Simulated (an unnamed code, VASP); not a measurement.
WC in VASP and in the unnamed code

INCAR

```
SYSTEM = WC
ALGO = Normal
EDIFF = 1E-6
ENCUT = 1300
GGA = PS
GGA_COMPAT = .FALSE.
ISIF = 2
ISMEAR = 0
LASPH = .TRUE.
LCHARG = .FALSE.
LREAL = .FALSE.
LWAVE = .FALSE.
NBANDS = 16
NELM = 120
PREC = Accurate
SIGMA = 0.15
```

File KPOINTS:

```
k-points
0
G
  18 18 18
  0 0 0
```

File POSCAR:

```
WC
1.0
    0.0000000000      2.1049766400      2.3680987200
    2.1049766400      0.0000000000      2.3680987200
    2.1049766400      2.1049766400      0.0000000000
W C
1 1
Direct
    0.0000000000      0.0000000000      0.0000000000
    0.5000000000      0.5000000000      0.5000000000
```

Input for the unnamed code:

```yaml
crystal:
  lattice:
    - [0.0, 2.10497664, 2.36809872]
    - [2.10497664, 0.0, 2.36809872]
    - [2.10497664, 2.10497664, 0.0]
  atoms:
    - { symbol: W, position: [0.0, 0.0, 0.0] }
    - { symbol: C, position: [0.5, 0.5, 0.5] }
basis:
  ecutwfc: 420
kpoints:
  mp_grid: { grid: [18, 18, 18] }
hamiltonian:
  xc: pbesol
scf:
  occupations: { method: gaussian, width: 0.15 }
output:
  forces: true
  stress: true
  eigenvalues: true
  write_density: true
  write_potential: true
  elf: true
  volumetric_format: npy
```

Change from the starting cell: strain -0.040 along x and y, +0.080 along z, atoms carried along.

Alike in both runs: task single point; functional PBEsol; k mesh 18 × 18 × 18; occupations gaussian, width 0.15 eV; no spin polarisation.

```csv
,VASP,unnamed code
version,VASP 6.6.1,unnamed code
potentials or method,"VASP PAW PBE potentials, release 64 (W_sv, C_h)","scalar-relativistic, plane waves, PAW"
plane-wave cutoff (eV),1300,420
valence electrons in the cell,18,18
```

The unnamed code gave:

```
gap on the k mesh at the Fermi level (eV)                     : none
pressure (GPa)                                                : 1.9
traceless stress, the component that is largest in VASP (GPa) : -34.31
```

Task: What did VASP give for the same quantities?

Result: gap on the k mesh at the Fermi level (eV): none; pressure (GPa): 2.9; traceless stress, the component that is largest in VASP (GPa): -34.54.

VASP's potentials were made for PBE, not for PBEsol. A gap of «none» marks a metal or a gap that the smearing closes. With one functional, cell and mesh, what is left measures potentials, basis and numerics.

Neither program's run includes spin-orbit coupling.

How long it took:

- unnamed code: 8.9 s of wall time on 1 thread of an Intel Xeon Platinum 8488C (Sapphire Rapids), started by `dft run input.yaml --threads 1 --pin off --max-ram 2560MiB --backend cpu --events-out ev --progress --plain --runs-dir out`.

Each time is that of a single run on a shared host, so it is rough. A time includes anything else that the run computed. The unnamed code was a development build.
